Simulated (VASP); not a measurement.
# PbSe in VASP: further runs

Runs on PbSe. Level: PBE+D3(BJ). Tasks: single point.

All numbers are computed with VASP 6.6.1; they aren't measurements. Logs are shortened: lines on timing, memory, paths and dates and some standing lists are left out, and cuts for length are marked.

**1. The cell of the first run**

Symmetry: I4/mmm, No. 139, tetragonal system. The conventional cell has a = 4.815 Å, b = 4.815 Å, c = 6.134 Å, α = 90.00°, β = 90.00°, γ = 90.00°. Within 4.0 Å of Pb (site symmetry 4/mmm) lie 6 Se at 3.07 to 3.40 Å. Within 4.0 Å of Se (site symmetry 4/mmm) lie 6 Pb at 3.07 to 3.40 Å.

**2. Single point, PBE+D3(BJ)**

The input, INCAR:

```
  PREC = Accurate
  ENCUT = 520
  EDIFF = 1E-6
  ISMEAR = 0
  SIGMA = 0.03
  LREAL = F
  LASPH = T
  NELM = 100
  ALGO = Normal
  ISIF = 2
  LWAVE = F
  LCHARG = F
  GGA = PE
  IVDW = 12
  NBANDS = 17
```

The input, KPOINTS:

```
regular mesh
0
Gamma
  10 10 10
```

The input, POSCAR:

```
PbSe
1.0
    0.0000000000      3.4044669445      3.0670873374
    3.4044669445      0.0000000000      3.0670873374
    3.4044669445      3.4044669445      0.0000000000
Pb Se
1 1
Direct
    0.0000000000      0.0000000000      0.0000000000
    0.5000000000      0.5000000000      0.5000000000
```

Potentials or basis: VASP PAW PBE potentials, release 64 (Pb_d, Se).

The run is started by

```bash
$ cat potpaw_PBE.64/Pb_d/POTCAR potpaw_PBE.64/Se/POTCAR > POTCAR
$ mpirun -np 1 vasp_std > vasp.out
```

OUTCAR:

```text
PREC = Accurate
   ENCUT = 520
   EDIFF = 1E-6
   ISMEAR = 0
   LREAL = F
   LASPH = T
   NELM = 100
   ISIF = 2
   GGA = PE
   IVDW = 12
 IVDW          = 12

 ion  position               nearest neighbor table
   1  0.000  0.000  0.000-   2 3.07   2 3.07   2 3.40   2 3.40   2 3.40   2 3.40
   2  0.500  0.500  0.500-   1 3.07   1 3.07   1 3.40   1 3.40   1 3.40   1 3.40

  LATTYP: Found a body centered tetragonal cell.
 ALAT       =     4.8146433256
 C/A-ratio  =     1.2740662724

  Lattice vectors:

 A1 = (   0.0000000000,  -3.4044669445,  -3.0670873374)
 A2 = (   0.0000000000,   3.4044669445,  -3.0670873374)
 A3 = (   3.4044669445,   0.0000000000,   3.0670873374)

Analysis of symmetry for initial positions (statically):
=====================================================================
 Subroutine PRICEL returns:
 Original cell was already a primitive cell.

 Routine SETGRP: Setting up the symmetry group for a
 body centered tetragonal supercell.

 Subroutine GETGRP returns: Found 16 space group operations
 (whereof 16 operations were pure point group operations)
 out of a pool of 16 trial point group operations.

The static configuration has the point symmetry D_4h.

Analysis of symmetry for dynamics (positions and initial velocities):
=====================================================================
 Subroutine PRICEL returns:
 Original cell was already a primitive cell.

 Routine SETGRP: Setting up the symmetry group for a
 body centered tetragonal supercell.

 Subroutine GETGRP returns: Found 16 space group operations
 (whereof 16 operations were pure point group operations)
 out of a pool of 16 trial point group operations.

The dynamic configuration has the point symmetry D_4h.

 Subroutine INISYM returns: Found 16 space group operations
 (whereof 16 operations are pure point group operations),
 and found     1 'primitive' translations

----------------------------------------------------------------------------------------

                                     Primitive cell

  volume of cell :      71.0975

  direct lattice vectors                    reciprocal lattice vectors
     0.000000000  3.404466945  3.067087337    -0.146865870  0.146865870  0.163021116
     3.404466945  0.000000000  3.067087337     0.146865870 -0.146865870  0.163021116
     3.404466945  3.404466945  0.000000000     0.146865870  0.146865870 -0.163021116

  length of vectors
     4.582294176  4.582294176  4.814643326     0.264036080  0.264036080  0.264036080

  position of ions in fractional coordinates (direct lattice)
     0.000000000  0.000000000  0.000000000
     0.500000000  0.500000000  0.500000000

  ion indices of the primitive-cell ions
   primitive index   ion index
                 1           1
                 2           2

----------------------------------------------------------------------------------------

 KPOINTS: regular mesh

Automatic generation of k-mesh.
 Grid dimensions read from file:
 generate k-points for:   10   10   10

 Generating k-lattice:

  Cartesian coordinates                     Fractional coordinates (reciprocal lattice)
    -0.014686587  0.014686587  0.016302112     0.100000000  0.000000000  0.000000000
     0.014686587 -0.014686587  0.016302112     0.000000000  0.100000000  0.000000000
     0.014686587  0.014686587 -0.016302112    -0.000000000 -0.000000000  0.100000000

  Length of vectors
     0.026403608  0.026403608  0.026403608

  Shift w.r.t. Gamma in fractional coordinates (k-lattice)
     0.000000000  0.000000000  0.000000000

 Subroutine IBZKPT returns following result:
 ===========================================

 Found    102 irreducible k-points:

 Following reciprocal coordinates:
            Coordinates               Weight
  0.000000  0.000000  0.000000      1.000000
  0.100000  0.000000  0.000000      8.000000
  0.200000  0.000000  0.000000      8.000000
  0.300000 -0.000000  0.000000      8.000000
  0.400000 -0.000000  0.000000      8.000000
  0.500000  0.000000  0.000000      4.000000
[... 16 lines left out ...]
  0.300000  0.300000  0.000000      2.000000
  0.400000  0.300000  0.000000      8.000000
 [... further k-points ...]
   k-points           NKPTS =    102   k-points in BZ     NKDIM =    102   number of bands    NBANDS=     17
   number of dos      NEDOS =    301   number of ions     NIONS =      2
   total plane-waves  NPLWV =  46656
   dimension x,y,z NGX =    36 NGY =   36 NGZ =   36
   dimension x,y,z NGXF=    72 NGYF=   72 NGZF=   72
   ions per type =               1   1
   NGX,Y,Z   is equivalent  to a cutoff of  13.06, 13.06, 12.43 a.u.
   NGXF,Y,Z  is equivalent  to a cutoff of  26.12, 26.12, 24.86 a.u.
 SYSTEM =  unknown system
   PREC   = accura    normal or accurate (medium, high low for compatibility)
   ISTART =      0    job   : 0-new  1-cont  2-samecut
   ICHARG =      2    charge: 1-file 2-atom 10-const
   ISPIN  =      1    spin polarized calculation?
   LNONCOLLINEAR =      F non collinear calculations
   LSORBIT =      F    spin-orbit coupling
   LASPH  =      T    aspherical Exc in radial PAW
   ENCUT  =  520.0 eV  38.22 Ry    6.18 a.u.   8.52  8.52  8.95*2*pi/ulx,y,z
   NELM   =    100;   NELMIN=  2; NELMDL= -5     # of ELM steps
   EDIFF  = 0.1E-05   stopping-criterion for ELM
   LREAL  =      F    real-space projection
   EDIFFG = 0.1E-04   stopping-criterion for IOM
   NSW    =      0    number of steps for IOM
   IBRION =     -1    ionic relax: 0-MD 1-quasi-New 2-CG
   NFREE  =      0    steps in history (QN), initial steepest desc. (CG)
   ISIF   =      2    stress and relaxation
   ISYM   =      2    0-nonsym 1-usesym 2-fastsym
   POTIM  = 0.5000    time-step for ionic-motion
   TEBEG  =    0.0;   TEEND  =   0.0 temperature during run
   PSTRESS=    0.0 pullay stress
   NELECT =      20.0000    total number of electrons
   NUPDOWN=      -1.0000    fix difference up-down
   EMIN   =  10.00;   EMAX   =-10.00  energy-range for DOS
   EFERMI =   0.00;   METHOD = LEGACY
   ISMEAR =     0;   SIGMA  =   0.03  broadening in eV -4-tet -1-fermi 0-gaus
   EFERMI_NEDOS =   21; number of points for ismear=-14 and -15
   IALGO  =     38    algorithm
   IMIX   =      4    mixing-type and parameters
     AMIX     =   0.40;   BMIX     =  1.00
     AMIX_MAG =   1.60;   BMIX_MAG =  1.00
  volume/ion in A,a.u.               =      35.55       239.89
  Fermi-wavevector in a.u.,A,eV,Ry     =   1.072671  2.027055 15.655189  1.150624
  Thomas-Fermi vector in A             =   2.208448
   LORBIT       =      0    0 simple, 1 ext, 2 COOP (PROOUT), +10 PAW based schemes
   GGA     = PE    functional components
   LHFCALC =     F    Hartree Fock is set to
   AEXX    =    0.0000 exact exchange contribution
   IVDW    =    12    specifies the selected vdW correction
   LEPSILON=     F    determine dielectric tensor
   LRPA    =     F    only Hartree local field effects (RPA)
 non-spin polarized calculation
 Gauss-broadening in eV      SIGMA  =   0.03
  energy-cutoff  :      520.00
  volume of cell :       71.10
 maximum number of plane-waves:      1934
 NGX is ok and might be reduce to    36

 number of electron      20.0000000 magnetization

 Free energy of the ion-electron system (eV)
  ---------------------------------------------------
  ext. energy  EPLUGINS =         0.00000000
  ---------------------------------------------------
  free energy    TOTEN  =        -7.90680491 eV

  energy without entropy =       -7.90680491  energy(sigma->0) =       -7.90680491

 E-fermi :   2.9660     XC(G=0):  -8.5585

 val. band max:        2.8297056297   @ k =   0.5000   0.0000   0.0000
 cond. band min:       3.4187259743   @ k =   0.5000   0.0000   0.0000
 fundamental gap:      0.5890203446
 Fermi energy:         2.9659600807

 k-point     1 :       0.0000    0.0000    0.0000
  band No.  band energies     occupation
      1     -13.9620      2.00000
      2     -13.9561      2.00000
      3     -13.9101      2.00000
      4     -13.9101      2.00000
      5     -13.8895      2.00000
      6      -9.3783      2.00000
[... 9 lines left out ...]
     16       9.4647      0.00000
     17      10.0374      0.00000

 k-point     2 :       0.1000    0.0000    0.0000
  band No.  band energies     occupation
      1     -13.9618      2.00000
      2     -13.9560      2.00000
      3     -13.9094      2.00000
      4     -13.9091      2.00000
      5     -13.8899      2.00000
      6      -9.3285      2.00000
[... 9 lines left out ...]
     16      10.0095      0.00000
     17      10.1243      0.00000

 k-point     3 :       0.2000    0.0000    0.0000
  band No.  band energies     occupation
      1     -13.9612      2.00000
      2     -13.9561      2.00000
      3     -13.9075      2.00000
      4     -13.9061      2.00000
      5     -13.8911      2.00000
      6      -9.1894      2.00000
[... 9 lines left out ...]
     16      10.4035      0.00000
     17      11.3585      0.00000

 k-point     4 :       0.3000   -0.0000    0.0000
  band No.  band energies     occupation
      1     -13.9607      2.00000
      2     -13.9564      2.00000
      3     -13.9054      2.00000
      4     -13.9020      2.00000
      5     -13.8922      2.00000
      6      -8.9957      2.00000
[... 9 lines left out ...]
     16      11.1173      0.00000
     17      12.6647      0.00000
[... 343 lines left out ...]
      1     -13.9592      2.00000
      2     -13.9564      2.00000
      3     -13.9049      2.00000
      4     -13.9023      2.00000
      5     -13.9008      2.00000
      6      -8.9696      2.00000
[... 9 lines left out ...]
     16      12.2003      0.00000
     17      12.8278      0.00000

 k-point    23 :       0.3000    0.3000    0.0000
  band No.  band energies     occupation
      1     -13.9678      2.00000
      2     -13.9482      2.00000
      3     -13.9096      2.00000
      4     -13.8961      2.00000
      5     -13.8961      2.00000
      6      -8.7712      2.00000
[... 9 lines left out ...]
     16      12.0913      0.00000
     17      13.5152      0.00000

 k-point    24 :       0.4000    0.3000    0.0000
  band No.  band energies     occupation
      1     -13.9684      2.00000
      2     -13.9473      2.00000
      3     -13.9184      2.00000
      4     -13.8934      2.00000
      5     -13.8930      2.00000
      6      -8.6301      2.00000
[... 9 lines left out ...]
     16      12.7490      0.00000
     17      14.2834      0.00000

 [... further k-points ...]

------------------------ aborting loop because EDIFF is reached ----------------------------------------

 Edisp (eV)   -0.63980

 E8    (eV) :    -0.3007

  FORCE on cell =-STRESS in cart. coord.  units (eV):
  Direction    XX          YY          ZZ          XY          YZ          ZX
  --------------------------------------------------------------------------------------
  -------------------------------------------------------------------------------------
  Total      -3.37400    -3.37400    -0.89121     0.00000     0.00000     0.00000
  in kB     -76.03288   -76.03288   -20.08336     0.00000     0.00000     0.00000
  external pressure =      -57.38 kB  Pullay stress =        0.00 kB

 VOLUME and BASIS-vectors are now :
 -----------------------------------------------------------------------------
  energy-cutoff  :      520.00
  volume of cell :       71.10
      direct lattice vectors                 reciprocal lattice vectors
     0.000000000  3.404466945  3.067087337    -0.146865870  0.146865870  0.163021116
     3.404466945  0.000000000  3.067087337     0.146865870 -0.146865870  0.163021116
     3.404466945  3.404466945  0.000000000     0.146865870  0.146865870 -0.163021116

 POSITION                                       TOTAL-FORCE (eV/Angst)
 -----------------------------------------------------------------------------------
      0.00000      0.00000      0.00000         0.000000      0.000000      0.000000
      3.40447      3.40447      3.06709        -0.000000     -0.000000      0.000000
 -----------------------------------------------------------------------------------
    total drift:                                0.000000      0.000000      0.000000

  FREE ENERGIE OF THE ION-ELECTRON SYSTEM (eV)
  ---------------------------------------------------
  free  energy   TOTEN  =        -8.5466053319 eV

  energy  without entropy=       -8.5466053319  energy(sigma->0) =       -8.54660533
```

Run time: 44 s. Hardware: 1 thread of Intel Xeon 6975P-C (Granite Rapids), shared host; peak memory 0.29 GiB.

Results:

```
Free energy                : -8.5466 eV
Pressure                   : -5.7 GPa
Band gap on the k mesh     : 0.59 eV
Dispersion energy per atom : -0.320 eV
```

Caveat: the stress differs along the axes, from -8 to -2 GPa; spin-orbit coupling is left out, which moves the levels of the heavy elements. A k mesh can miss the band edges.

**3. Single point, PBE+D3(BJ)**

This run uses another cell than the first one, of 22.83 Å³/atom.

The input, INCAR:

```
SYSTEM = PbSe
ALGO = Normal
EDIFF = 1E-6
ENCUT = 520
GGA = PE
ISIF = 2
ISMEAR = 0
IVDW = 12
LASPH = .True.
LCHARG = .False.
LREAL = .False.
LWAVE = .False.
NBANDS = 17
NELM = 100
PREC = Accurate
SIGMA = 0.03
```

The input, KPOINTS:

```
k-points
0
Gamma
  10 10 10
  0 0 0
```

The input, POSCAR:

```
PbSe
1.0
   -0.0843449018      2.7297077303      3.0670873374
    2.7297077303     -0.0843449018      3.0670873374
    2.6453628285      2.6453628285      0.0000000000
Pb Se
1 1
Direct
    0.0000000000      0.0000000000      0.0000000000
    0.5000000000      0.5000000000      0.5000000000
```

Potentials or basis: VASP PAW PBE potentials, release 64 (Pb_d, Se).

The run is started by

```bash
$ cat potpaw_PBE.64/Pb_d/POTCAR potpaw_PBE.64/Se/POTCAR > POTCAR
$ mpirun -np 1 vasp_std > vasp.out
```

OUTCAR:

```text
SYSTEM = PbSe
   EDIFF = 1E-6
   ENCUT = 520
   GGA = PE
   ISIF = 2
   ISMEAR = 0
   IVDW = 12
   LASPH = .True.
   LREAL = .False.
   NELM = 100
   PREC = Accurate
 IVDW          = 12

 ion  position               nearest neighbor table
   1  0.000  0.000  0.000-   2 2.73   2 2.73   2 2.73   2 2.73   2 3.07   2 3.07
   2  0.500  0.500  0.500-   1 2.73   1 2.73   1 2.73   1 2.73   1 3.07   1 3.07

  LATTYP: Found a body centered orthorhombic cell.
 ALAT       =     3.7411079895
 B/A-ratio  =     1.0637681160
 C/A-ratio  =     1.6396678984

  Lattice vectors:

 A1 = (  -2.7297077303,   0.0843449018,   3.0670873374)
 A2 = (   2.7297077303,  -0.0843449018,   3.0670873374)
 A3 = (  -0.0843449018,   2.7297077303,  -3.0670873374)

Analysis of symmetry for initial positions (statically):
=====================================================================
 Subroutine PRICEL returns:
 Original cell was already a primitive cell.

 Routine SETGRP: Setting up the symmetry group for a
 body centered orthorhombic supercell.

 Subroutine GETGRP returns: Found  8 space group operations
 (whereof  8 operations were pure point group operations)
 out of a pool of  8 trial point group operations.

[... 163 lines left out ...]

 val. band max:        8.3082030915   @ k =  -0.1000  -0.0000   0.4000
 cond. band min:       8.3128921774   @ k =  -0.4000  -0.0000   0.1000
 fundamental gap:      0.0046890859
 Fermi energy:         8.3115222402

 k-point     1 :       0.0000    0.0000    0.0000
  band No.  band energies     occupation
      1      -9.3233      2.00000
      2      -9.2323      2.00000
      3      -9.2024      2.00000
      4      -9.1908      2.00000
      5      -9.1755      2.00000
      6      -7.6079      2.00000
[... 457 lines left out ...]
      4      -9.1271      2.00000
      5      -9.1183      2.00000
      6      -6.1866      2.00000
[... 9 lines left out ...]
     16      19.5050      0.00000
     17      20.5237      0.00000

 [... further k-points ...]

------------------------ aborting loop because EDIFF is reached ----------------------------------------

 Edisp (eV)   -0.92985

 E8    (eV) :    -0.4328

  FORCE on cell =-STRESS in cart. coord.  units (eV):
  Direction    XX          YY          ZZ          XY          YZ          ZX
  --------------------------------------------------------------------------------------
  -------------------------------------------------------------------------------------
  Total       9.38231     9.38231     0.77643    -0.08003     0.00000     0.00000
  in kB     329.19022   329.19022    27.24219    -2.80799     0.00000     0.00000
  external pressure =      228.54 kB  Pullay stress =        0.00 kB

 VOLUME and BASIS-vectors are now :
 -----------------------------------------------------------------------------
  energy-cutoff  :      520.00
  volume of cell :       45.66
      direct lattice vectors                 reciprocal lattice vectors
    -0.084344902  2.729707730  3.067087337    -0.177679690  0.177679690  0.163021116
     2.729707730 -0.084344902  3.067087337     0.177679690 -0.177679690  0.163021116
     2.645362829  2.645362829  0.000000000     0.189009989  0.189009989 -0.163021116

 POSITION                                       TOTAL-FORCE (eV/Angst)
 -----------------------------------------------------------------------------------
      0.00000      0.00000      0.00000        -0.000000      0.000000     -0.000000
      2.64536      2.64536      3.06709         0.000000     -0.000000      0.000000
 -----------------------------------------------------------------------------------
    total drift:                                0.000000     -0.000000     -0.000000

  FREE ENERGIE OF THE ION-ELECTRON SYSTEM (eV)
  ---------------------------------------------------
  free  energy   TOTEN  =        -7.9375017747 eV

  energy  without entropy=       -7.9371262866  energy(sigma->0) =       -7.93731403
```

OSZICAR:

```text
N       E                     dE             d eps       ncg     rms          rms(c)
DAV:   1     0.159538287971E+03    0.15954E+03   -0.97792E+03  5854   0.129E+03
DAV:   2     0.386792294221E+01   -0.15567E+03   -0.15033E+03  6138   0.324E+02
DAV:   3    -0.696827564850E+01   -0.10836E+02   -0.10609E+02  7587   0.899E+01
DAV:   4    -0.721075630160E+01   -0.24248E+00   -0.24222E+00  7202   0.140E+01
DAV:   5    -0.721842463740E+01   -0.76683E-02   -0.76679E-02  8412   0.251E+00    0.428E+00
DAV:   6    -0.701977348693E+01    0.19865E+00   -0.37482E-01  8844   0.587E+00    0.261E+00
DAV:   7    -0.700664106939E+01    0.13132E-01   -0.11634E-01  7784   0.216E+00    0.102E+00
DAV:   8    -0.700760086716E+01   -0.95980E-03   -0.11081E-02  7617   0.127E+00    0.139E-01
DAV:   9    -0.700764873566E+01   -0.47869E-04   -0.81583E-04  8276   0.356E-01    0.758E-02
DAV:  10    -0.700764938305E+01   -0.64739E-06   -0.11473E-04  7483   0.111E-01    0.182E-02
DAV:  11    -0.700765586410E+01   -0.64810E-05   -0.34743E-05  8185   0.722E-02    0.220E-02
DAV:  12    -0.700765406029E+01    0.18038E-05   -0.32564E-06  6747   0.135E-02    0.537E-03
DAV:  13    -0.700765384388E+01    0.21640E-06   -0.37487E-07  3452   0.628E-03
   1 F= -.79375018E+01 E0= -.79373140E+01  d E =-.375488E-03
```

stdout:

```text
POSCAR found type information on POSCAR PbSe
 POSCAR found :  2 types and       2 ions
 scaLAPACK will be used
 LDA part: xc-table for (Slater+PW92), standard interpolation
 POSCAR, INCAR and KPOINTS ok, starting setup
 FFT: planning ... GRIDC
 FFT: planning ... GRID_SOFT
 FFT: planning ... GRID
 WAVECAR not read
 entering main loop
```

It took 46 s on 1 thread of Intel Xeon 6975P-C (Granite Rapids), shared host; peak memory 0.28 GiB.

Results:

```yaml
Free_energy: -7.9375 eV
Pressure: 22.9 GPa
Band_gap_on_the_k_mesh: zero (bands 10 and 11 overlap by 0.50 eV)
Dispersion_energy_per_atom: -0.465 eV
```

Stress tensor (GPa, compression positive):
```
32.92 -0.28  0.00
-0.28 32.92  0.00
 0.00  0.00  2.72
```

Caveat: the stress differs along the axes, from 3 to 33 GPa; semilocal functionals underestimate gaps, and a narrow one can read as zero; spin-orbit coupling is left out, which moves the levels of the heavy elements.
